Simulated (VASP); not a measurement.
Cl2: relaxation of the atoms with PBE

The system is Cl2, in a box.

```
CELL_PARAMETERS angstrom
12.00000 0.00000 0.00000
0.00000 12.00000 0.00000
0.00000 0.00000 12.00000
ATOMIC_POSITIONS crystal
Cl 0.50000 0.50000 0.41708
Cl 0.50000 0.50000 0.58292
```

| Item | Value |
| --- | --- |
| Program | VASP 6.6.1 |
| Task | relaxation of the atoms |
| Functional | PBE |
| Potentials or basis | VASP PAW PBE potentials, release 64 (Cl) |
| Cutoff | 450 eV |
| k mesh | 1 × 1 × 1 |
| Occupations | gaussian, width 0.03 eV |
| Spin | no spin polarisation |
| Dipole correction | no |
| Further INCAR settings | ALGO = Normal; EDIFF = 1e-07; NELMDL = -8; IBRION = 2; EDIFFG = -0.01; NSW = 80 |

| Item | Value |
| --- | --- |
| Energy gained by relaxing | 0.1 meV/atom |
| Ionic steps | 3 |
| Gap between the frontier levels | 3.06 eV |

The path:
| step | energy change (eV) | largest force (eV/Å) | pressure (GPa) |
| --- | --- | --- | --- |
| 1 | 0.0000 | 0.0685 | 0.00 |
| 2 | 0.0000 | 0.0559 | -0.01 |
| 3 | -0.0001 | 0.0003 | 0.00 |

Final structure:
```xyz
2
Lattice="12.0000 0.0000 0.0000 0.0000 12.0000 0.0000 0.0000 0.0000 12.0000" Properties=species:S:1:pos:R:3 pbc="T T T"
Cl    6.0000    6.0000    5.0032
Cl    6.0000    6.0000    6.9968
```

Levels at points of the mesh, in eV from the valence-band top:
```tsv
k point	band 4	band 5	band 6	band 7	band 8	band 9	band 10	band 11
(0.00, 0.00, 0.00)	-2.66	-2.66	0.00	0.00	3.06	6.76	7.79	7.89
```

It took 3.7 min on 1 thread of Intel Xeon 8481C (shared host), peak memory 1.1 GiB.
